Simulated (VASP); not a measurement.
Here is a VASP 6.6.1 calculation.

INCAR

```
SYSTEM = AlNi
  ALGO = Normal
  EDIFF = 1E-6
  ENCUT = 600
  GGA_COMPAT = .FALSE.
  ISIF = 2
  ISMEAR = 0
  LASPH = .TRUE.
  LCHARG = .TRUE.
  LELF = .TRUE.
  LREAL = .FALSE.
  LVHAR = .TRUE.
  LWAVE = .FALSE.
  NBANDS = 14
  NELM = 120
  PREC = Accurate
  SIGMA = 0.1
```

The input KPOINTS:

```
k-points
0
G
  12 12 12
  0 0 0
```

POSCAR

```
AlNi
1.0
    2.8324416043      0.0000000000      0.0000000000
    0.0000000000      2.8324416043      0.0000000000
    0.0000000000      0.0000000000      2.8324416043
Al Ni
1 1
Direct
    0.5000000000      0.5000000000      0.5000000000
    0.0000000000      0.0000000000      0.0000000000
```

Potentials or basis: VASP PAW LDA potentials, release 64 (Al, Ni).

Run with:

```console
$ cat potpaw_LDA.64/Al/POTCAR potpaw_LDA.64/Ni/POTCAR > POTCAR
$ mpirun -np 1 vasp_std > vasp.out
```

(1) What does it give for the pressure?

(2) Estimate the band gap on the k mesh.

Answers

(1) 0.4 GPa.

(2) zero (an odd number of electrons rules out a gap without spin polarisation).

Cost: the LDA single point behind this (2 atoms in its input) took 16 s on one MPI rank of Intel Xeon 8481C. The host was shared with other jobs.
